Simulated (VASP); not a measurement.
## NdHf: single point with RPBE

NdHf:

```
Hf Nd
1.0
     3.38268    0.00000    0.00000
    -1.69134    2.92949    0.00000
     0.00000    0.00000    5.59232
Hf Nd
1 1
Direct
  0.00000 0.00000 0.50000
  0.66667 0.33333 0.00000
```

```yaml
Program: VASP 6.6.1
Task: single point
Functional: RPBE
Potentials_or_basis: VASP PAW PBE potentials, release 64 (Hf_pv, Nd)
Cutoff: 600 eV
k_mesh: 5 × 5 × 3
Occupations: fermi-dirac, width 0.05 eV
Spin: collinear spin, ferromagnetic start
Starting_moments: "[0.0, 3.0] μB"
```

```
Pressure                                              : -1.0 GPa
Net moment                                            : 3.76 μB per cell
Site moments                                          : Hf -0.03; Nd +3.22 μB
Valence electrons inside the program's atomic spheres : Hf 8.06; Nd 11.26
```

Levels at points of the mesh, in eV from the Fermi level:
Spin up:
```
           k point  band 10  band 11  band 12  band 13  band 14  band 15  band 16  band 17  band 18  band 19
(0.00, 0.00, 0.00)    -0.23    -0.23    -0.05    -0.03     0.28     0.28     0.53     1.44     1.60     1.60
```
Spin down:
```tsv
k point	band 6	band 7	band 8	band 9	band 10	band 11	band 12	band 13	band 14	band 15
(0.00, 0.00, 0.00)	-16.27	-16.27	-5.38	-1.61	1.49	1.49	1.52	1.63	1.89	1.89
```

Run time: 100 s on 1 thread of Intel Xeon 8259CL, with other jobs on the host, peak memory 0.24 GiB.

Caveat: the k points lie up to 0.43 Å⁻¹ apart; the magnetic or orbital state may not be the lowest; the PAW data sets were made with another functional, which shifts forces and pressure a little; spin-orbit coupling is left out, which moves the levels of the heavy elements; semilocal functionals describe open f shells poorly, which spoils levels, moments and volumes. The state reached can hang on the start; a lower one may exist.
